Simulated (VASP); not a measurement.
A run of VASP 6.6.1 is set up as follows.

The input POSCAR:

```
HfO2
1.0
    0.0000000000      2.5575000000      2.5575000000
    2.5575000000      0.0000000000      2.5575000000
    2.5575000000      2.5575000000      0.0000000000
Hf O
1 2
Direct
    0.0000000000      0.0000000000      0.0000000000
    0.7500000000      0.7500000000      0.7500000000
    0.2500000000      0.2500000000      0.2500000000
```

INCAR.step1

```
SYSTEM = HfO2
PREC = Accurate ; ENCUT = 520
EDIFF = 1E-5 ; ISMEAR = -1
SIGMA = 0.05 ; LREAL = .False.
LASPH = .True. ; NELM = 60
ALGO = Normal ; ISIF = 2
LWAVE = .True. ; LCHARG = .False.
GGA = PE ; NBANDS = 18
```

Contents of INCAR.step2:

```
SYSTEM = HfO2
PREC = Accurate ; ENCUT = 520
EDIFF = 1E-7 ; ISMEAR = -1
SIGMA = 0.05 ; LREAL = .False.
LASPH = .True. ; NELM = 60
ALGO = Normal ; ISIF = 2
LWAVE = .False. ; LCHARG = .False.
GGA = PS ; LHFCALC = .True.
AEXX = 0.25 ; PRECFOCK = Normal
ISTART = 1 ; NBANDS = 18
```

Contents of KPOINTS:

```
regular mesh
0
Gamma
  5 5 5
  0 0 0
```

Potentials or basis: VASP PAW PBE potentials, release 64 (Hf_pv, O).

The run is started by

```console
$ cat potpaw_PBE.64/Hf_pv/POTCAR potpaw_PBE.64/O/POTCAR > POTCAR
$ cp INCAR.step1 INCAR
$ mpirun -np 1 vasp_std > vasp.out
$ cp INCAR.step2 INCAR
$ mpirun -np 1 vasp_std > vasp.out
```

Task: Predict the band gap on the k mesh.

Result: 6.27 eV (least direct gap 6.57 eV).

Task: Estimate the pressure.

Result: -18.7 GPa.

Caveat: the k points lie up to 0.43 Å⁻¹ apart; the PAW data sets were made with another functional, which shifts forces and pressure a little; spin-orbit coupling is left out, which moves the levels of the heavy elements; an odd mesh through Γ misses points on the zone boundary, where band edges can lie.

Timing: the VASP run behind this (3 atoms in its input) took 19 min on one MPI rank of Intel Xeon 6975P-C (Granite Rapids). The host was shared, so the time is rough.
